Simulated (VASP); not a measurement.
# GaSb5P (P4/mmm) in VASP: a series of runs

GaSb5P is run at these levels: PBE; tasks: single point.

Program: VASP 6.6.1. These are calculated values, not measurements. Logs are shortened: lines on timing, memory, paths and dates and some standing lists are left out, and cuts for length are marked.

## 1. The cell of the first run

It takes space group P4/mmm (No. 123, tetragonal). The conventional cell has a = 5.151 Å, b = 5.151 Å, c = 6.793 Å, α = 90.00°, β = 90.00°, γ = 90.00°. Within 4.0 Å of Ga (site symmetry 4/mmm) lie 8 Sb at 3.04 Å and 2 P at 3.40 Å. Within 4.1 Å of Sb (site symmetry 4/mmm) lie 8 Sb at 3.13 Å and 4 P at 3.64 Å. Within 4.0 Å of Sb (site symmetry 2mm) lie 2 Ga at 3.04 Å and 8 Sb at 3.13 to 3.64 Å and 2 P at 3.13 Å. P (site symmetry 4/mmm) has 12 Sb at 3.13 to 3.64 Å and 2 Ga at 3.40 Å within 4.1 Å.

The cell was generated, and may not be a known phase.

## 2. Single point, PBE

The input, INCAR:

```
  ALGO = Normal
  EDIFF = 1E-6
  ENCUT = 500
  GGA = PE
  GGA_COMPAT = False
  ISIF = 2
  ISMEAR = 0
  LASPH = True
  LCHARG = False
  LREAL = False
  LWAVE = False
  NBANDS = 30
  NELM = 120
  PREC = Accurate
  SIGMA = 0.2
```

The input, KPOINTS:

```
k-points
0
Gamma
  4 4 2
```

The input, POSCAR:

```
GaSb5P
1.0
    5.1514469732      0.0000000000      0.0000000000
    0.0000000000      5.1514469732      0.0000000000
    0.0000000000      0.0000000000      6.7926744032
Ga Sb P
1 5 1
Direct
    0.0000000000      0.0000000000      0.5000000000
    0.5000000000      0.5000000000      0.0000000000
    0.5000000000      0.0000000000      0.7375830253
    0.0000000000      0.5000000000      0.7375830253
    0.5000000000      0.0000000000      0.2624169747
    0.0000000000      0.5000000000      0.2624169747
    0.0000000000      0.0000000000      0.0000000000
```

Potentials or basis: VASP PAW PBE potentials, release 64 (Ga_d, Sb, P).

Started as:

```sh
$ cat potpaw_PBE.64/Ga_d/POTCAR potpaw_PBE.64/Sb/POTCAR potpaw_PBE.64/P/POTCAR > POTCAR
$ mpirun -np 1 vasp_std > vasp.out
```

OUTCAR:

```text
EDIFF = 1E-6
   ENCUT = 500
   GGA = PE
   ISIF = 2
   ISMEAR = 0
   LASPH = True
   LREAL = False
   NELM = 120
   PREC = Accurate

 ion  position               nearest neighbor table
   1  0.000  0.000  0.500-   3 3.04   4 3.04   5 3.04   6 3.04   4 3.04   6 3.04   3 3.04   5 3.04

   2  0.500  0.500  0.000-   3 3.13   4 3.13   5 3.13   6 3.13   3 3.13   5 3.13   4 3.13   6 3.13

   3  0.500  0.000  0.738-   1 3.04   1 3.04   7 3.13   2 3.13   2 3.13   7 3.13   5 3.23   5 3.57
                             4 3.64   4 3.64   4 3.64   4 3.64
   4  0.000  0.500  0.738-   1 3.04   1 3.04   7 3.13   2 3.13   7 3.13   2 3.13   6 3.23   6 3.57
                             3 3.64   3 3.64   3 3.64   3 3.64
   5  0.500  0.000  0.262-   1 3.04   1 3.04   7 3.13   2 3.13   2 3.13   7 3.13   3 3.23   3 3.57
                             6 3.64   6 3.64   6 3.64   6 3.64
   6  0.000  0.500  0.262-   1 3.04   1 3.04   7 3.13   2 3.13   7 3.13   2 3.13   4 3.23   4 3.57
                             5 3.64   5 3.64   5 3.64   5 3.64
   7  0.000  0.000  0.000-   3 3.13   4 3.13   5 3.13   6 3.13   4 3.13   6 3.13   3 3.13   5 3.13

  LATTYP: Found a simple tetragonal cell.
 ALAT       =     5.1514469732
 C/A-ratio  =     1.3185954235

  Lattice vectors:

 A1 = (   5.1514469732,   0.0000000000,   0.0000000000)
 A2 = (   0.0000000000,   5.1514469732,   0.0000000000)
 A3 = (   0.0000000000,   0.0000000000,   6.7926744032)

Analysis of symmetry for initial positions (statically):
=====================================================================
 Subroutine PRICEL returns:
 Original cell was already a primitive cell.

 Routine SETGRP: Setting up the symmetry group for a
 simple tetragonal supercell.

 Subroutine GETGRP returns: Found 16 space group operations
 (whereof 16 operations were pure point group operations)
 out of a pool of 16 trial point group operations.

The static configuration has the point symmetry D_4h.

Analysis of symmetry for dynamics (positions and initial velocities):
=====================================================================
 Subroutine PRICEL returns:
 Original cell was already a primitive cell.

 Routine SETGRP: Setting up the symmetry group for a
[... 102 lines left out ...]
   NELM   =    120;   NELMIN=  2; NELMDL= -5     # of ELM steps
   EDIFF  = 0.1E-05   stopping-criterion for ELM
   LREAL  =      F    real-space projection
   EDIFFG = 0.1E-04   stopping-criterion for IOM
   NSW    =      0    number of steps for IOM
   IBRION =     -1    ionic relax: 0-MD 1-quasi-New 2-CG
   NFREE  =      0    steps in history (QN), initial steepest desc. (CG)
   ISIF   =      2    stress and relaxation
   ISYM   =      2    0-nonsym 1-usesym 2-fastsym
   POTIM  = 0.5000    time-step for ionic-motion
   TEBEG  =    0.0;   TEEND  =   0.0 temperature during run
   PSTRESS=    0.0 pullay stress
   NELECT =      43.0000    total number of electrons
   NUPDOWN=      -1.0000    fix difference up-down
   EMIN   =  10.00;   EMAX   =-10.00  energy-range for DOS
   EFERMI =   0.00;   METHOD = LEGACY
   ISMEAR =     0;   SIGMA  =   0.20  broadening in eV -4-tet -1-fermi 0-gaus
   EFERMI_NEDOS =   21; number of points for ismear=-14 and -15
   IALGO  =     38    algorithm
   IMIX   =      4    mixing-type and parameters
     AMIX     =   0.40;   BMIX     =  1.00
     AMIX_MAG =   1.60;   BMIX_MAG =  1.00
  volume/ion in A,a.u.               =      25.75       173.78
  Fermi-wavevector in a.u.,A,eV,Ry     =   1.015308  1.918654 14.025576  1.030851
  Thomas-Fermi vector in A             =   2.148586
   LORBIT       =      0    0 simple, 1 ext, 2 COOP (PROOUT), +10 PAW based schemes
   GGA     = PE    functional components
   LHFCALC =     F    Hartree Fock is set to
   AEXX    =    0.0000 exact exchange contribution
   IVDW    =     0    specifies the selected vdW correction
   LEPSILON=     F    determine dielectric tensor
   LRPA    =     F    only Hartree local field effects (RPA)
 non-spin polarized calculation
 Gauss-broadening in eV      SIGMA  =   0.20
  energy-cutoff  :      500.00
  volume of cell :      180.26
 maximum number of plane-waves:      4605
 NGX is ok and might be reduce to    40
   NGX = 19   NGY = 19   NGZ = 25

 number of electron      43.0000008 magnetization

 Free energy of the ion-electron system (eV)
  ---------------------------------------------------
  ext. energy  EPLUGINS =         0.00000000
  ---------------------------------------------------
  free energy    TOTEN  =       -26.88949172 eV

  energy without entropy =      -26.83924775  energy(sigma->0) =      -26.86436974

 E-fermi :   7.3739     XC(G=0): -10.0223

 val. band max:        7.2895696791   @ k =   0.2500   0.2500   0.5000
 cond. band min:       7.4141193550   @ k =   0.5000   0.0000   0.5000
 fundamental gap:      0.1245496760
 Fermi energy:         7.3739391541

 k-point     1 :       0.0000    0.0000    0.0000
  band No.  band energies     occupation
      1      -7.5184      2.00000
      2      -7.5162      2.00000
      3      -7.5162      2.00000
      4      -7.5023      2.00000
      5      -7.4750      2.00000
      6      -5.5224      2.00000
[... 385 lines left out ...]
     29      10.7756      0.00000
     30      10.7756      0.00000

------------------------ aborting loop because EDIFF is reached ----------------------------------------

  FORCE on cell =-STRESS in cart. coord.  units (eV):
  Direction    XX          YY          ZZ          XY          YZ          ZX
  --------------------------------------------------------------------------------------
  -------------------------------------------------------------------------------------
  Total        0.0352875      0.0352875     -0.2473854      0.0000000     -0.0000000     -0.0000000
  in kB        0.3136402      0.3136402     -2.1987980      0.0000000     -0.0000000     -0.0000000
  external PRESSURE =      -0.5238392 kB  Pullay stress =       0.0000000 kB

 VOLUME and BASIS-vectors are now :
 -----------------------------------------------------------------------------
  energy-cutoff  :      500.00
  volume of cell :      180.26
      direct lattice vectors                 reciprocal lattice vectors
     5.151446973  0.000000000  0.000000000     0.194120216  0.000000000  0.000000000
     0.000000000  5.151446973  0.000000000     0.000000000  0.194120216  0.000000000
     0.000000000  0.000000000  6.792674403     0.000000000  0.000000000  0.147217420

 POSITION                                       TOTAL-FORCE (eV/Angst)
 -----------------------------------------------------------------------------------
      0.00000      0.00000      3.39634         0.000000     -0.000000      0.000000
      2.57572      2.57572      0.00000         0.000000     -0.000000      0.000000
      2.57572      0.00000      5.01016         0.000000     -0.000000      0.005085
      0.00000      2.57572      5.01016        -0.000000     -0.000000      0.005085
      2.57572      0.00000      1.78251        -0.000000     -0.000000     -0.005085
      0.00000      2.57572      1.78251         0.000000      0.000000     -0.005085
      0.00000      0.00000      0.00000         0.000000     -0.000000      0.000000
 -----------------------------------------------------------------------------------
    total drift:                               -0.000000     -0.000000     -0.000000

  FREE ENERGIE OF THE ION-ELECTRON SYSTEM (eV)
  ---------------------------------------------------
  free  energy   TOTEN  =       -26.8894917185 eV

  energy  without entropy=      -26.8392477528  energy(sigma->0) =      -26.86436974
```

It took 75 s on 1 thread of Intel Xeon 8481C, shared host; peak memory 0.29 GiB.

Results:

```
Free energy            : -26.8895 eV
Pressure               : -0.1 GPa
Largest force          : 0.005 eV/Å
Band gap on the k mesh : zero (an odd number of electrons rules out a gap without spin polarisation)
```

Forces on the atoms (eV/Å):
```
Ga   0.000  0.000  0.000
Sb   0.000  0.000  0.000
Sb   0.000  0.000  0.005
Sb   0.000  0.000  0.005
Sb   0.000  0.000 -0.005
Sb   0.000  0.000 -0.005
P    0.000  0.000  0.000
```

Levels at points of the mesh, in eV from the Fermi level:
```tsv
k point	band 18	band 19	band 20	band 21	band 22	band 23	band 24	band 25	band 26	band 27
(0.00, 0.00, 0.00)	-1.94	-1.77	-1.77	-1.04	-1.04	-0.90	-0.56	1.60	1.60	2.46
(0.50, 0.00, 0.00)	-2.39	-0.99	-0.83	-0.77	-0.62	1.04	1.08	1.09	1.45	2.02
(0.50, 0.50, 0.00)	0.41	0.41	1.07	1.27	1.37	1.77	2.12	2.12	2.61	2.61
(0.00, 0.00, 0.50)	-1.34	-1.34	-0.42	-0.39	-0.27	0.13	0.28	0.28	1.46	1.46
(0.50, 0.00, 0.50)	-2.71	-2.13	-1.75	-1.69	-0.49	0.04	0.93	2.12	2.50	2.54
(0.50, 0.50, 0.50)	-1.89	-1.89	-0.65	0.59	0.59	1.39	1.71	1.79	1.82	1.93
```

Caveat: the k points lie up to 0.46 Å⁻¹ apart, too coarse for converged energies and pressures of a metal; spin-orbit coupling is left out, which moves the levels of the heavy elements; an odd number of electrons without spin polarisation forces a metal; a magnetic or distorted state may lie lower.

(Continued in part 2 of 2.)

The gap in the log of VASP goes by the Fermi energy; the results here count the filled bands.